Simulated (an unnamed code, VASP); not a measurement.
## InAs in VASP and in the unnamed code

```xyz
4
Lattice="4.3354 0.0000 0.0000 -2.1677 3.7545 0.0000 0.0000 0.0000 18.8391" Properties=species:S:1:pos:R:3 pbc="T T T"
In    0.0000    2.5030    5.1695
In   -0.7226    2.9202    9.2791
As    2.1677    1.2515    4.5000
As    1.4451    1.6687    8.6095
```

Alike in both runs: task single point; functional PBE; dispersion D3(BJ); k mesh 6 × 6 × 1; occupations gaussian, width 0.05 eV; no spin polarisation.

|  | VASP | unnamed code |
| --- | --- | --- |
| version | VASP 6.6.1 | unnamed code |
| potentials or method | VASP PAW PBE potentials, release 64 (In_d, As), cutoff 400 eV | scalar-relativistic, plane waves, PAW |
| valence electrons in the cell | 36 | 56 |

|  | VASP | unnamed code | unnamed code less VASP |
| --- | --- | --- | --- |
| gap on the k mesh at the Fermi level (eV) | 0.11 | 0.11 | +0.005 |
| least direct gap on the mesh (eV) | 0.22 | 0.22 | +0.002 |
| rms of the force components (eV/Å) | 0.108 | 0.106 | -0.0017 |

VASP's potentials hold 36 valence electrons a cell and the unnamed code's 56, so a difference there can come from the potentials and not from the codes.

Run times:

- unnamed code: 11 s of wall time on 1 thread of an Intel Xeon Platinum 8488C (Sapphire Rapids), started by `dft run input.yaml --threads 1 --pin off --max-ram 3072MiB --backend cpu --events-out ev --progress --plain --runs-dir out`.

Each time is that of a single run on a host shared with other jobs, which can slow it. A run may also have computed things that aren't shown. The unnamed code was a development build.
